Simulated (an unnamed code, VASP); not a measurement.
# Two plane-wave programs on Rh

```
Rh
1.0
     0.00000    2.50645    2.50645
     2.50645    0.00000    2.50645
     2.50645    2.50645    0.00000
Rh
2
Direct
  0.50000 0.50000 0.50000
  0.75000 0.75000 0.75000
```

Alike in both runs: task relaxation of cell and atoms; functional PBEsol; k mesh 6 × 6 × 6; occupations gaussian, width 0.1 eV; no spin polarisation.

|  | VASP | unnamed code |
| --- | --- | --- |
| version | VASP 6.6.1 | unnamed code |
| potentials or method | VASP PAW PBE potentials, release 64 (Rh_pv), cutoff 500 eV | scalar-relativistic, plane waves, PAW |
| valence electrons in the cell | 30 | 34 |

VASP gave:

- gap on the k mesh at the Fermi level, each at its own relaxed structure (eV): none
- relaxed volume (Å³/atom): 19.92
- relaxed cell length with the largest relative difference (Å): 3.834

Task: What did the unnamed code give for the same quantities?

Result: gap on the k mesh at the Fermi level, each at its own relaxed structure (eV): none; relaxed volume (Å³/atom): 19.96; relaxed cell length with the largest relative difference (Å): 3.836.

VASP's potentials were made for PBE, not for PBEsol. A gap of «none» marks a metal or a gap that the smearing closes. VASP's potentials hold 30 valence electrons a cell and the unnamed code's 34, so a difference there can come from the potentials and not from the codes.

The k mesh is coarse, so the values compare programs but aren't converged. Noted on VASP's run: the volume moved by over 15 %.
